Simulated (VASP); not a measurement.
# Rb2YGa2 (I4/mmm) in VASP: single point with PBE

Aim: the single point of Rb2YGa2 with PBE.

Program: VASP 6.6.1. These are calculated values, not measurements. Logs are shortened: lines on timing, memory, paths and dates and some standing lists are left out, and cuts for length are marked.

**1. The cell of the first run**

The structure is tetragonal, space group I4/mmm (No. 139). Conventional cell: a = 4.755 Å, b = 4.755 Å, c = 12.476 Å, α = 90.00°, β = 90.00°, γ = 90.00°. Within 3.7 Å of Rb (site symmetry -4m2) lie 4 Ga at 2.84 Å and 4 Rb at 3.36 Å. Y (site symmetry 4/mmm) has 10 Ga at 3.71 to 4.67 Å and 8 Rb at 3.92 Å and 4 Y at 4.75 Å within 4.9 Å. Ga (site symmetry 4mm) has 4 Rb at 2.84 Å and 1 Ga at 3.14 Å and 4 Y at 3.71 Å within 3.8 Å.

**2. Single point, PBE**

Input file INCAR:

```
ALGO = Fast
EDIFF = 1E-6
ENCUT = 520
GGA = PE
ISIF = 2
ISMEAR = 0
LASPH = True
LCHARG = True
LELF = True
LREAL = False
LVHAR = True
LWAVE = False
NBANDS = 36
NELM = 60
PREC = Accurate
SIGMA = 0.1
```

Input file KPOINTS:

```
k-points
0
Gamma
  6 6 6
```

Input file POSCAR:

```
Rb2YGa2
1.0
   -2.3774949569      2.3774949569      6.2379818177
    2.3774949569     -2.3774949569      6.2379818177
    2.3774949569      2.3774949569     -6.2379818177
Rb Y Ga
2 1 2
Direct
    0.2500000000      0.7500000000      0.5000000000
    0.7500000000      0.2500000000      0.5000000000
    0.0000000000      0.0000000000      0.0000000000
    0.6260000000      0.6260000000      0.0000000000
    0.3740000000      0.3740000000      0.0000000000
```

Potentials or basis: VASP PAW PBE potentials, release 64 (Rb_sv, Y_sv, Ga_d).

Command:

```console
$ cat potpaw_PBE.64/Rb_sv/POTCAR potpaw_PBE.64/Y_sv/POTCAR potpaw_PBE.64/Ga_d/POTCAR > POTCAR
$ mpirun -np 1 vasp_std > vasp.out
```

OUTCAR:

```text
EDIFF = 1E-6
   ENCUT = 520
   GGA = PE
   ISIF = 2
   ISMEAR = 0
   LASPH = True
   LREAL = False
   NELM = 60
   PREC = Accurate

 ion  position               nearest neighbor table
   1  0.250  0.750  0.500-   5 2.84   4 2.84   5 2.84   4 2.84   2 3.36   2 3.36   2 3.36   2 3.36
                             3 3.92   3 3.92   3 3.92   3 3.92
   2  0.750  0.250  0.500-   5 2.84   4 2.84   5 2.84   4 2.84   1 3.36   1 3.36   1 3.36   1 3.36
                             3 3.92   3 3.92   3 3.92   3 3.92
   3  0.000  0.000  0.000-   1 3.92   2 3.92   1 3.92   2 3.92   2 3.92   1 3.92   2 3.92   1 3.92

   4  0.626  0.626  0.000-   1 2.84   2 2.84   1 2.84   2 2.84
   5  0.374  0.374  0.000-   1 2.84   2 2.84   1 2.84   2 2.84

  LATTYP: Found a body centered tetragonal cell.
 ALAT       =     4.7549899138
 C/A-ratio  =     2.6237623763

  Lattice vectors:

 A1 = (  -2.3774949569,   2.3774949569,   6.2379818177)
 A2 = (   2.3774949569,  -2.3774949569,   6.2379818177)
 A3 = (   2.3774949569,   2.3774949569,  -6.2379818177)

Analysis of symmetry for initial positions (statically):
=====================================================================
 Subroutine PRICEL returns:
 Original cell was already a primitive cell.

 Routine SETGRP: Setting up the symmetry group for a
 body centered tetragonal supercell.

 Subroutine GETGRP returns: Found 16 space group operations
 (whereof 16 operations were pure point group operations)
 out of a pool of 16 trial point group operations.

The static configuration has the point symmetry D_4h.

Analysis of symmetry for dynamics (positions and initial velocities):
=====================================================================
 Subroutine PRICEL returns:
 Original cell was already a primitive cell.

 Routine SETGRP: Setting up the symmetry group for a
 body centered tetragonal supercell.

 Subroutine GETGRP returns: Found 16 space group operations
 (whereof 16 operations were pure point group operations)
 out of a pool of 16 trial point group operations.

The dynamic configuration has the point symmetry D_4h.

 Subroutine INISYM returns: Found 16 space group operations
 (whereof 16 operations are pure point group operations),
 and found     1 'primitive' translations

----------------------------------------------------------------------------------------

[... 99 lines left out ...]
   LREAL  =      F    real-space projection
   EDIFFG = 0.1E-04   stopping-criterion for IOM
   NSW    =      0    number of steps for IOM
   IBRION =     -1    ionic relax: 0-MD 1-quasi-New 2-CG
   NFREE  =      0    steps in history (QN), initial steepest desc. (CG)
   ISIF   =      2    stress and relaxation
   ISYM   =      2    0-nonsym 1-usesym 2-fastsym
   POTIM  = 0.5000    time-step for ionic-motion
   TEBEG  =    0.0;   TEEND  =   0.0 temperature during run
   PSTRESS=    0.0 pullay stress
   NELECT =      55.0000    total number of electrons
   NUPDOWN=      -1.0000    fix difference up-down
   EMIN   =  10.00;   EMAX   =-10.00  energy-range for DOS
   EFERMI =   0.00;   METHOD = LEGACY
   ISMEAR =     0;   SIGMA  =   0.10  broadening in eV -4-tet -1-fermi 0-gaus
   EFERMI_NEDOS =   21; number of points for ismear=-14 and -15
   IALGO  =     68    algorithm
   IMIX   =      4    mixing-type and parameters
     AMIX     =   0.40;   BMIX     =  1.00
     AMIX_MAG =   1.60;   BMIX_MAG =  1.00
  volume/ion in A,a.u.               =      28.21       190.36
  Fermi-wavevector in a.u.,A,eV,Ry     =   1.196046  2.260200 19.463495  1.430527
  Thomas-Fermi vector in A             =   2.331996
   LORBIT       =      0    0 simple, 1 ext, 2 COOP (PROOUT), +10 PAW based schemes
   GGA     = PE    functional components
   LHFCALC =     F    Hartree Fock is set to
   AEXX    =    0.0000 exact exchange contribution
   IVDW    =     0    specifies the selected vdW correction
   LEPSILON=     F    determine dielectric tensor
   LRPA    =     F    only Hartree local field effects (RPA)
 non-spin polarized calculation
 RMM-DIIS sequential band-by-band and
 Gauss-broadening in eV      SIGMA  =   0.10
  energy-cutoff  :      520.00
  volume of cell :      141.04
 maximum number of plane-waves:      3820
 NGX is ok and might be reduce to    54

 number of electron      54.9999998 magnetization

 Free energy of the ion-electron system (eV)
  ---------------------------------------------------
  ext. energy  EPLUGINS =         0.00000000
  ---------------------------------------------------
  free energy    TOTEN  =        -8.60329543 eV

  energy without entropy =       -8.57087951  energy(sigma->0) =       -8.58708747

 E-fermi :   3.3032     XC(G=0):  -9.3471

 val. band max:        3.3000619055   @ k =   0.0000   0.0000   0.0000
 cond. band min:       3.3114973681   @ k =   0.3333   0.1667   0.0000
 fundamental gap:      0.0114354626
 Fermi energy:         3.3031943545

 k-point     1 :       0.0000    0.0000    0.0000
  band No.  band energies     occupation
      1     -40.6928      2.00000
      2     -24.5849      2.00000
      3     -24.1982      2.00000
      4     -20.7214      2.00000
      5     -20.5388      2.00000
      6     -20.5388      2.00000
[... 925 lines left out ...]
     35       6.3570      0.00000
     36       6.8672      0.00000

 [... further k-points ...]

------------------------ aborting loop because EDIFF is reached ----------------------------------------

  FORCE on cell =-STRESS in cart. coord.  units (eV):
  Direction    XX          YY          ZZ          XY          YZ          ZX
  --------------------------------------------------------------------------------------
  -------------------------------------------------------------------------------------
  Total       10.0667479     10.0667479      7.3619908      0.0000000      0.0000000      0.0000000
  in kB      114.3553455    114.3553455     83.6300869      0.0000000      0.0000000      0.0000000
  external PRESSURE =     104.1135926 kB  Pullay stress =       0.0000000 kB

 VOLUME and BASIS-vectors are now :
 -----------------------------------------------------------------------------
  energy-cutoff  :      520.00
  volume of cell :      141.04
      direct lattice vectors                 reciprocal lattice vectors
    -2.377494957  2.377494957  6.237981818     0.000000000  0.210305388  0.080154129
     2.377494957 -2.377494957  6.237981818     0.210305388  0.000000000  0.080154129
     2.377494957  2.377494957 -6.237981818     0.210305388  0.210305388  0.000000000

 POSITION                                       TOTAL-FORCE (eV/Angst)
 -----------------------------------------------------------------------------------
      2.37749     -0.00000      3.11899        -0.000000     -0.000000      0.000000
     -0.00000      2.37749      3.11899        -0.000000     -0.000000     -0.000000
      0.00000      0.00000      0.00000        -0.000000     -0.000000      0.000000
      0.00000      0.00000      7.80995         0.000000      0.000000     -4.010715
      0.00000      0.00000      4.66601        -0.000000     -0.000000      4.010715
 -----------------------------------------------------------------------------------
    total drift:                                0.000000     -0.000000      0.000000

  FREE ENERGIE OF THE ION-ELECTRON SYSTEM (eV)
  ---------------------------------------------------
  free  energy   TOTEN  =        -8.6032954328 eV

  energy  without entropy=       -8.5708795117  energy(sigma->0) =       -8.58708747
```

stdout:

```text
POSCAR found type information on POSCAR RbY Ga
 POSCAR found :  3 types and       5 ions
 scaLAPACK will be used
 LDA part: xc-table for (Slater+PW92), standard interpolation
 POSCAR, INCAR and KPOINTS ok, starting setup
 FFT: planning ... GRIDC
 FFT: planning ... GRID_SOFT
 FFT: planning ... GRID
 WAVECAR not read
 entering main loop
WARNING in EDDRMM: call to ZHEGV failed, returncode =   8  4     31
WARNING in EDDRMM: call to ZHEGV failed, returncode =   8  4     27
WARNING in EDDRMM: call to ZHEGV failed, returncode =   8  4     26
WARNING in EDDRMM: call to ZHEGV failed, returncode =   8  4     32
```

Wall time 14 min (1 thread of Intel Xeon Platinum 8488C (Sapphire Rapids), shared host); peak memory 0.51 GiB.

What came out:

```
Free energy            : -8.6033 eV
Pressure               : 10.4 GPa
Largest force          : 4.011 eV/Å
Band gap on the k mesh : zero (an odd number of electrons rules out a gap without spin polarisation)
```

Forces in eV/Å, atoms in the order of the input:
```
Rb   0.000  0.000  0.000
Rb   0.000  0.000  0.000
Y    0.000  0.000  0.000
Ga   0.000  0.000 -4.011
Ga   0.000  0.000  4.011
```

Caveat: the cell stands under pressure; forces of over 1 eV/Å act on the atoms, so gaps and moduli don't describe the material at rest.
